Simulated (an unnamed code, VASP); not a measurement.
**Al2O3 in VASP and in the unnamed code**

The input INCAR:

```
SYSTEM = Al2O3
  PREC = Accurate
  ENCUT = 600
  EDIFF = 1E-6
  ISMEAR = 0
  SIGMA = 0.01
  LREAL = .FALSE.
  LASPH = .TRUE.
  NELM = 80
  ALGO = Normal
  ISIF = 3
  LWAVE = .FALSE.
  LCHARG = .FALSE.
  IBRION = 2
  NSW = 60
  EDIFFG = -0.005
```

The input KPOINTS:

```
regular mesh
0
G
  12 12 4
  0 0 0
```

Contents of POSCAR:

```
Al2O3
1.0
    3.0174830000      0.0000000000      0.0000000000
   -1.5087410000      2.6132170000      0.0000000000
    0.0000000000      0.0000000000      7.5746360000
Al O
2 3
Direct
    0.0000000000      0.0000000000      0.2779510000
    0.0000000000      0.0000000000      0.7220490000
    0.3333333333      0.6666666667      0.1994540000
    0.6666666667      0.3333333333      0.8005460000
    0.0000000000      0.0000000000      0.5000000000
```

Input for the unnamed code:

```yaml
crystal:
  lattice:
    - [3.017483, 0.0, 0.0]
    - [-1.508741, 2.613217, 0.0]
    - [0.0, 0.0, 7.574636]
  atoms:
    - { symbol: Al, position: [0.0, 0.0, 0.277951] }
    - { symbol: Al, position: [0.0, 0.0, 0.722049] }
    - { symbol: O, position: [0.3333333333333333, 0.6666666666666666, 0.199454] }
    - { symbol: O, position: [0.6666666666666666, 0.3333333333333333, 0.800546] }
    - { symbol: O, position: [0.0, 0.0, 0.5] }
basis:
  ecutwfc: 550.0
kpoints:
  mp_grid:
    grid: [12, 12, 4]
hamiltonian:
  xc: lda
  dispersion: none
scf:
  occupations:
    method: fixed
relax:
  f_tol: 0.005
  max_steps: 40
  cell: {}
```

Alike in both runs: task relaxation of cell and atoms; functional LDA; k mesh 12 × 12 × 4; no spin polarisation.

|  | VASP | unnamed code |
| --- | --- | --- |
| version | VASP 6.6.1 | unnamed code |
| potentials or method | VASP PAW LDA potentials, release 64 (Al, O), cutoff 600 eV | plane waves, PAW |
| occupations | gaussian, width 0.01 eV | fixed |
| valence electrons in the cell | 24 | 24 |

The unnamed code gave:

| Property | Result |
| --- | --- |
| relaxed volume (Å³/atom) | 11.18 |
| relaxed length of the cell vector where the two differ most in proportion (Å) | 7.351 |

Which values does VASP return?

Relaxed volume (Å³/atom): 11.08; relaxed length of the cell vector where the two differ most in proportion (Å): 7.278.

LDA's correlation is that of Perdew and Zunger in VASP and of Perdew and Wang (1992) in the unnamed code.
